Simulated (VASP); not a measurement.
Input of a VASP 6.6.1 run:

The input INCAR:

```
  AGGAC = 1.0
  AGGAX = 1.0
  ALDAC = 0.0
  ALDAX = 1.0
  ALGO = Normal
  EDIFF = 1E-7
  ENCUT = 520
  GGA = B5
  ISIF = 2
  ISMEAR = -1
  ISPIN = 2
  LASPH = T
  LCHARG = F
  LMAXMIX = 4
  LORBIT = 11
  LREAL = F
  LWAVE = F
  MAGMOM = -1.731 -1.731
  NBANDS = 20
  NELM = 150
  PREC = Accurate
  SIGMA = 0.05
```

File KPOINTS:

```
k-points
0
Gamma
  17 17 17
```

POSCAR

```
Co
1.0
    0.0000000000      2.5781796426      2.5781796426
    2.5781796426      0.0000000000      2.5781796426
    2.5781796426      2.5781796426      0.0000000000
Co
2
Direct
    0.1250000000      0.1250000000      0.1250000000
    0.8750000000      0.8750000000      0.8750000000
```

Potentials or basis: VASP PAW PBE potentials, release 64 (Co).

Run with:

```console
$ cat potpaw_PBE.64/Co/POTCAR > POTCAR
$ mpirun -np 1 vasp_std > vasp.out
```

(1) Estimate the pressure.

(2) Estimate the net moment.

(3) Estimate the site moments.

## Answers

(1) -0.2 GPa.

(2) -3.42 μB per cell.

(3) Co -1.70 μB.

Caveat: the PAW data sets were made with another functional, which shifts forces and pressure a little.

Run time: the BLYP single point behind this (2 atoms in its input) took 3.8 min (wall time) on one MPI rank of Intel Xeon Platinum 8488C (Sapphire Rapids). The host was shared, so the time is rough.
